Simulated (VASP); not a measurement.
YN, 2 atoms in the cell. Symmetry: Fm-3m, No. 225, cubic system. Conventional cell: a = 4.885 Å, b = 4.885 Å, c = 4.885 Å, α = 90.00°, β = 90.00°, γ = 90.00°. Within 3.2 Å of Y (site symmetry m-3m) lie 6 N at 2.44 Å. Within 3.2 Å of N (site symmetry m-3m) lie 6 Y at 2.44 Å. 

| Property | Result |
| --- | --- |
| Program | VASP 6.6.1 |
| Task | single point |
| Functional | r2SCAN |
| Dispersion | rVV10 |
| Potentials or basis | VASP PAW PBE potentials, release 64 (Y_sv, N) |
| Cutoff | 660 eV |
| k mesh | 10 × 10 × 10 |
| Occupations | fermi-dirac, width 0.03 eV |
| Spin | no spin polarisation |
| Dipole correction | no |
| Further INCAR settings | ALGO = Normal; EDIFF = 1e-06; NBANDS = 15 |

Potentials or basis: VASP PAW PBE potentials, release 64 (Y_sv, N).

Run with:

```sh
$ cat potpaw_PBE.64/Y_sv/POTCAR potpaw_PBE.64/N/POTCAR > POTCAR
$ cp INCAR.step1 INCAR
$ mpirun -np 1 vasp_std > vasp.out
$ cp INCAR.step2 INCAR
$ mpirun -np 1 vasp_std > vasp.out
```

Hardware: 1 thread of Intel(R) Xeon(R) Platinum 8259CL CPU @ 2.50GHz (Skylake/Cascade Lake), with other jobs on the host.

Question: Estimate the wall time of this run.

Answer: It took 3.7 min on 1 thread of Intel(R) Xeon(R) Platinum 8259CL CPU @ 2.50GHz (Skylake/Cascade Lake), on a shared host, peak memory 0.3 GiB. Counts: k points 47.
